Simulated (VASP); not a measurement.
## AlNi3: single point with PBEsol

Crystal: AlNi3.

```xyz
4
Lattice="0.2098 2.9366 2.9366 2.9366 0.2098 2.9366 2.9366 2.9366 0.2098" Properties=species:S:1:pos:R:3 pbc="T T T"
Al    3.0414    3.0414    3.0414
Ni    1.5207    1.5207    1.5207
Ni    0.0000    0.0000    0.0000
Ni    4.5622    4.5622    4.5622
```

```yaml
Program: VASP 6.6.1
Task: single point
Functional: PBEsol
Potentials_or_basis: VASP PAW PBE potentials, release 64 (Al, Ni)
Cutoff: 520 eV
k_mesh: 14 × 14 × 14
Occupations: gaussian, width 0.15 eV
Spin: no spin polarisation
Dipole_correction: no
Further_INCAR_settings: ALGO = Fast; EDIFF = 1e-06; NBANDS = 24
```

```
Pressure               : -3.5 GPa
Largest force          : 0.077 eV/Å
Band gap on the k mesh : zero (an odd number of electrons rules out a gap without spin polarisation)
```

Forces on the atoms (eV/Å):
```
Al   0.000  0.000  0.000
Ni  -0.044 -0.044 -0.044
Ni   0.000  0.000  0.000
Ni   0.044  0.044  0.044
```

Stress tensor (GPa, compression positive):
```
-3.47 -8.00 -8.00
-8.00 -3.47 -8.00
-8.00 -8.00 -3.47
```

Levels at points of the mesh, in eV from the Fermi level:
```csv
k point,band 13,band 14,band 15,band 16,band 17,band 18,band 19,band 20
"(0.00, 0.00, 0.00)",-0.57,-0.57,-0.42,-0.42,4.00,4.82,5.89,5.89
"(0.50, 0.00, 0.00)",-0.80,-0.53,-0.49,-0.41,-0.13,3.70,4.19,4.25
"(0.50, 0.50, 0.00)",-0.71,-0.60,-0.59,-0.48,-0.29,-0.26,-0.05,3.70
"(0.50, 0.50, 0.50)",-0.53,-0.53,-0.42,-0.42,-0.16,4.91,4.91,5.27
```

Wall time 9 min on 1 thread of Oxide Virtual Turin-like Processor, on a shared host, peak memory 0.34 GiB.

Caveat: the cell stands under tension; the PAW data sets were made with another functional, which shifts forces and pressure a little. Spin polarisation is off, so any magnetic state and its effect on volume and gap are missing.
